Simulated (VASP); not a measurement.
# B33As31 (a cell with a defect) in VASP: single point with PBEsol

Aim: the single point of B33As31 (a cell with a defect) with PBEsol.

All numbers are computed with VASP 6.6.1; they aren't measurements. Logs are shortened: lines on timing, memory, paths and dates and some standing lists are left out, and cuts for length are marked.

## Step 1: The cell of the first run

The cell holds a defect, 64 atoms: a = 9.536 Å, b = 9.536 Å, c = 9.536 Å, α = 90.00°, β = 90.00°, γ = 90.00°.

## Step 2: Single point, PBEsol, collinear spin

INCAR

```
SYSTEM = B33As31
PREC = Accurate
ENCUT = 420
EDIFF = 1E-6
ISMEAR = -1
SIGMA = 0.05
LREAL = Auto
LASPH = .True.
NELM = 200
ALGO = Normal
ISIF = 2
LWAVE = .False.
LCHARG = .False.
ISPIN = 2
MAGMOM = 0 0 0 0 0 0 0 0.2 0.2 0 0 0 0 0 0 0 0.2 0 0 0 0 0 0 0 0.2 0 0 0 0 0 0 0 0.2 0 0 0 0 0 0 0 0 0 0 0 0 0 0 0 0 0 0 0 0 0 0 0 0 0 0 0 0 0 0 0
LORBIT = 11
GGA = PS
NELECT = 251.0
ISYM = 0
NBANDS = 169
GGA_COMPAT = .False.
```

KPOINTS

```
Automatic mesh
0
Gamma
  1 1 1
  0.25 0.25 0.25
```

POSCAR

```
B33As31
1.0
    9.5357640000      0.0000000000      0.0000000000
    0.0000000000      9.5357640000      0.0000000000
    0.0000000000      0.0000000000      9.5357640000
B As
33 31
Direct
    0.0003150000      0.0002820000      0.0006370000
    0.9985620000      0.9987360000      0.5011060000
    0.9989000000      0.5010340000      0.9992460000
    0.9998540000      0.5005560000      0.5001970000
    0.5007290000      0.9987120000      0.9988890000
    0.5005390000      0.9991430000      0.5009730000
    0.4998730000      0.5007120000      0.0000290000
    0.5156570000      0.5145400000      0.5159260000
    0.6167610000      0.6249670000      0.6178340000
    0.2499970000      0.2508260000      0.0003510000
    0.2516950000      0.2514450000      0.5011700000
    0.2520640000      0.7501210000      0.9992580000
    0.2509500000      0.7495000000      0.5010350000
    0.7499420000      0.2520410000      0.9987890000
    0.7500500000      0.2511170000      0.5004500000
    0.7502840000      0.7503040000      0.0003960000
    0.7385950000      0.7359590000      0.5158580000
    0.2502740000      0.9999990000      0.2507020000
    0.2515130000      0.9991260000      0.7504280000
    0.2519890000      0.5002860000      0.2522600000
    0.2506640000      0.5007300000      0.7502200000
    0.7500660000      0.9990340000      0.2518520000
    0.7507790000      0.9989460000      0.7511210000
    0.7499800000      0.5006910000      0.2510370000
    0.7392680000      0.5143470000      0.7391090000
    0.0000550000      0.2507630000      0.2503900000
    0.9984210000      0.2520920000      0.7503080000
    0.9988170000      0.7501180000      0.2524560000
    0.0003000000      0.7502290000      0.7505520000
    0.5009090000      0.2514590000      0.2519470000
    0.5001500000      0.2511840000      0.7503040000
    0.5006620000      0.7495120000      0.2514160000
    0.5152800000      0.7361000000      0.7385170000
    0.1243890000      0.1242420000      0.1246770000
    0.1242660000      0.1242660000      0.6240140000
    0.1239240000      0.6240120000      0.1242580000
    0.1242960000      0.6244560000      0.6246460000
    0.6236340000      0.1243090000      0.1246690000
    0.6238440000      0.1243710000      0.6242320000
    0.6242010000      0.6244090000      0.1246390000
    0.3744040000      0.3745000000      0.1245420000
    0.3767220000      0.3780430000      0.6234350000
    0.3745310000      0.8738650000      0.1247530000
    0.3780670000      0.8698010000      0.6244680000
    0.8736130000      0.3748450000      0.1243780000
    0.8703090000      0.3786690000      0.6232710000
    0.8738190000      0.8738680000      0.1248350000
    0.8703460000      0.8704780000      0.6237400000
    0.3742810000      0.1246100000      0.3746000000
    0.3742930000      0.1240280000      0.8744930000
    0.3767850000      0.6238230000      0.3772990000
    0.3777300000      0.6237810000      0.8708590000
    0.8741390000      0.1239770000      0.3746560000
    0.8736750000      0.1248030000      0.8740360000
    0.8706180000      0.6236240000      0.3781660000
    0.8701560000      0.6253510000      0.8704750000
    0.1242020000      0.3745220000      0.3747200000
    0.1241020000      0.3748710000      0.8739080000
    0.1244200000      0.8737970000      0.3749150000
    0.1244650000      0.8738970000      0.8741980000
    0.6230120000      0.3780550000      0.3772830000
    0.6229880000      0.3787820000      0.8704470000
    0.6240510000      0.8696950000      0.3786270000
    0.6230800000      0.8704900000      0.8706670000
```

Potentials or basis: VASP PAW PBE potentials, release 64 (B, As).

On the command line:

```console
> cat potpaw_PBE.64/B/POTCAR potpaw_PBE.64/As/POTCAR > POTCAR
> mpirun -np 1 vasp_std > vasp.out
```

OUTCAR:

```text
SYSTEM = B33As31
   PREC = Accurate
   ENCUT = 420
   EDIFF = 1E-6
   ISMEAR = -1
   LREAL = Auto
   LASPH = .True.
   NELM = 200
   ISIF = 2
   ISPIN = 2
   LORBIT = 11
   GGA = PS
   NELECT = 251.0
   ISYM = 0

 ion  position               nearest neighbor table
   1  0.000  0.000  0.001-  34 2.05  60 2.08  47 2.08  54 2.08
   2  0.999  0.999  0.501-  35 2.06  53 2.07  59 2.08  48 2.09
   3  0.999  0.501  0.999-  36 2.05  45 2.07  58 2.07  56 2.10
   4  1.000  0.501  0.500-  37 2.05  55 2.06  46 2.06  57 2.07
   5  0.501  0.999  0.999-  38 2.06  50 2.07  43 2.08  64 2.09
   6  0.501  0.999  0.501-  39 2.05  44 2.07  63 2.07  49 2.08
[... 56 lines left out ...]
  63  0.624  0.870  0.379-  32 2.04   6 2.07  22 2.10  17 2.13
  64  0.623  0.870  0.871-  23 2.07  33 2.07  16 2.08   5 2.09

IMPORTANT INFORMATION: All symmetrisations will be switched off!
NOSYMM: (Re-)initialisation of all symmetry stuff for point group C_1.

----------------------------------------------------------------------------------------

                                     Primitive cell

  volume of cell :     867.0946

  direct lattice vectors                    reciprocal lattice vectors
     9.535764000  0.000000000  0.000000000     0.104868367  0.000000000  0.000000000
     0.000000000  9.535764000  0.000000000     0.000000000  0.104868367  0.000000000
     0.000000000  0.000000000  9.535764000     0.000000000  0.000000000  0.104868367

  length of vectors
     9.535764000  9.535764000  9.535764000     0.104868367  0.104868367  0.104868367

  position of ions in fractional coordinates (direct lattice)
     0.000315000  0.000282000  0.000637000
     0.998562000  0.998736000  0.501106000
     0.998900000  0.501034000  0.999246000
     0.999854000  0.500556000  0.500197000
     0.500729000  0.998712000  0.998889000
     0.500539000  0.999143000  0.500973000
[... 56 lines left out ...]
     0.624051000  0.869695000  0.378627000
     0.623080000  0.870490000  0.870667000

  ion indices of the primitive-cell ions
   primitive index   ion index
                 1           1
                 2           2
                 3           3
                 4           4
                 5           5
                 6           6
[... 56 lines left out ...]
                63          63
                64          64

----------------------------------------------------------------------------------------

 KPOINTS: Automatic mesh

Automatic generation of k-mesh.
 Grid dimensions read from file:
 generate k-points for:    1    1    1

 Generating k-lattice:

  Cartesian coordinates                     Fractional coordinates (reciprocal lattice)
     0.104868367  0.000000000  0.000000000     1.000000000  0.000000000  0.000000000
[... 81 lines left out ...]
  free energy    TOTEN  =      -406.11164082 eV

  energy without entropy =     -406.02143005  energy(sigma->0) =     -406.06653544

 E-fermi :   5.0429     XC(G=0): -10.6820

 val. band max:        5.0217417247   @ k =  -0.2500   0.2500   0.2500
 cond. band min:       5.0827603315   @ k =   0.2500   0.2500   0.2500
 fundamental gap:      0.0610186068
 Fermi energy:         5.0429417802

 spin component 1

 k-point     1 :       0.2500    0.2500    0.2500
  band No.  band energies     occupation
      1      -9.1981      1.00000
      2      -8.5523      1.00000
      3      -8.5477      1.00000
      4      -8.4764      1.00000
      5      -7.9167      1.00000
      6      -7.9122      1.00000
[... 549 lines left out ...]
    136       8.7107      0.00000
    137       8.7314      0.00000
 Fermi energy:         5.0429417802

 spin component 2

 k-point     1 :       0.2500    0.2500    0.2500
  band No.  band energies     occupation
      1      -9.1981      1.00000
      2      -8.5523      1.00000
      3      -8.5477      1.00000
      4      -8.4764      1.00000
      5      -7.9167      1.00000
      6      -7.9122      1.00000
[... 549 lines left out ...]
    136       8.7107      0.00000
    137       8.7314      0.00000
 [bands above 137 left out]

------------------------ aborting loop because EDIFF is reached ----------------------------------------

  FORCE on cell =-STRESS in cart. coord.  units (eV):
  Direction    XX          YY          ZZ          XY          YZ          ZX
  --------------------------------------------------------------------------------------
  -------------------------------------------------------------------------------------
  Total      -36.2076468    -37.8396086    -36.4853209      4.0460830      4.2653687      2.7927867
  in kB      -66.9028162    -69.9182799    -67.4158897      7.4761652      7.8813512      5.1603823
  external PRESSURE =     -68.0789953 kB  Pullay stress =       0.0000000 kB

 VOLUME and BASIS-vectors are now :
 -----------------------------------------------------------------------------
  energy-cutoff  :      420.00
  volume of cell :      867.09
      direct lattice vectors                 reciprocal lattice vectors
     9.535764000  0.000000000  0.000000000     0.104868367  0.000000000  0.000000000
     0.000000000  9.535764000  0.000000000     0.000000000  0.104868367  0.000000000
     0.000000000  0.000000000  9.535764000     0.000000000  0.000000000  0.104868367

 POSITION                                       TOTAL-FORCE (eV/Angst)
 -----------------------------------------------------------------------------------
      0.00300      0.00269      0.00607        -0.203452     -0.156545     -0.195928
      9.52205      9.52371      4.77843        -0.104824     -0.141651     -0.191453
      9.52527      4.77774      9.52857        -0.199522     -0.176288     -0.202668
      9.53437      4.77318      4.76976        -0.126838     -0.148908     -0.111393
      4.77483      9.52348      9.52517        -0.194794     -0.130082     -0.097129
      4.77302      9.52759      4.77716        -0.180628     -0.145571     -0.183590
[... 56 lines left out ...]
      5.95080      8.29321      3.61050         0.250833      0.188707      0.151725
      5.94154      8.30079      8.30248         0.277267      0.119176      0.197338
 -----------------------------------------------------------------------------------
    total drift:                                0.030610      0.044498      0.023367

  FREE ENERGIE OF THE ION-ELECTRON SYSTEM (eV)
  ---------------------------------------------------
  free  energy   TOTEN  =      -406.1116408227 eV

  energy  without entropy=     -406.0214300517  energy(sigma->0) =     -406.06653544

 total charge

# of ion       s       p       d       tot
------------------------------------------
    1        0.659   1.143   0.000   1.801
    2        0.658   1.137   0.000   1.795
    3        0.659   1.132   0.000   1.791
    4        0.660   1.155   0.000   1.816
    5        0.658   1.137   0.000   1.795
    6        0.660   1.149   0.000   1.809
[... 56 lines left out ...]
   63        1.183   1.608   0.081   2.872
   64        1.180   1.622   0.082   2.885
--------------------------------------------------
tot         58.376  87.780   2.594 148.750

 magnetization (x)

# of ion       s       p       d       tot
------------------------------------------
    1        0.000   0.000   0.000   0.000
    2        0.000   0.000   0.000   0.000
    3        0.000   0.000   0.000   0.000
    4        0.000   0.000   0.000   0.000
    5        0.000   0.000   0.000   0.000
    6        0.000   0.000   0.000   0.000
[... 56 lines left out ...]
   63       -0.000   0.000   0.000   0.000
   64       -0.000  -0.000   0.000  -0.000
--------------------------------------------------
tot         -0.000   0.000   0.000   0.000
```

It took 59 min on 1 thread of Intel Xeon 8259CL, shared host; peak memory 1.1 GiB.

What came out:

```
Free energy                                           : -406.1116 eV
Largest force                                         : 0.886 eV/Å
Net moment                                            : 0.00 μB per cell
Valence electrons inside the program's atomic spheres : B 1.80, 1.79, 1.82, 1.81, 1.77, 1.78, 1.74, 1.71 (each value once); As 2.90, 2.88, 2.89, 2.87 (each value once)
```

Forces in eV/Å, atoms in the order of the input:
```
B   -0.203 -0.157 -0.196
B   -0.105 -0.142 -0.191
B   -0.200 -0.176 -0.203
B   -0.127 -0.149 -0.111
B   -0.195 -0.130 -0.097
B   -0.181 -0.146 -0.184
B   -0.117 -0.162 -0.127
B   -0.399 -0.284 -0.380
B    0.575  0.398  0.543
B   -0.157 -0.185 -0.165
B   -0.168 -0.104 -0.227
B   -0.182 -0.219 -0.169
B   -0.163 -0.115 -0.182
B   -0.252 -0.144 -0.131
B   -0.182 -0.152 -0.198
B   -0.190 -0.095 -0.202
B   -0.360 -0.262 -0.179
B   -0.160 -0.136 -0.164
B   -0.117 -0.197 -0.216
B   -0.223 -0.160 -0.215
B   -0.159 -0.172 -0.149
B   -0.221 -0.193 -0.108
B   -0.246 -0.079 -0.232
B   -0.163 -0.176 -0.157
B   -0.371 -0.165 -0.347
B   -0.171 -0.182 -0.162
B   -0.125 -0.154 -0.251
B   -0.160 -0.225 -0.185
B   -0.226 -0.085 -0.165
B   -0.234 -0.100 -0.149
B   -0.208 -0.153 -0.175
B   -0.190 -0.120 -0.164
B   -0.175 -0.262 -0.334
As   0.165  0.178  0.167
As   0.077  0.127  0.257
As   0.190  0.231  0.198
As   0.152  0.099  0.094
As   0.261  0.113  0.065
As   0.211  0.119  0.204
As   0.122  0.116  0.145
As   0.170  0.143  0.170
As   0.265  0.144  0.201
As   0.199  0.153  0.142
As   0.149  0.190  0.239
As   0.170  0.147  0.130
As   0.120  0.161  0.278
As   0.175  0.172  0.159
As   0.212  0.118  0.247
As   0.204  0.076  0.199
As   0.175  0.188  0.117
As   0.279  0.123  0.269
As   0.147  0.271  0.147
As   0.119  0.182  0.165
As   0.187  0.109  0.189
As   0.141  0.275  0.151
As   0.221  0.118  0.208
As   0.188  0.133  0.163
As   0.123  0.152  0.179
As   0.134  0.161  0.194
As   0.168  0.175  0.179
As   0.214  0.136  0.236
As   0.284  0.163  0.127
As   0.251  0.189  0.152
As   0.277  0.119  0.197
```

Caveat: the cell carries a net charge on a neutralising background, which shifts energy and pressure; the cell is charged against a uniform background, so pressure and absolute levels hang on convention; the PAW data sets were made with another functional, which shifts forces and pressure a little.
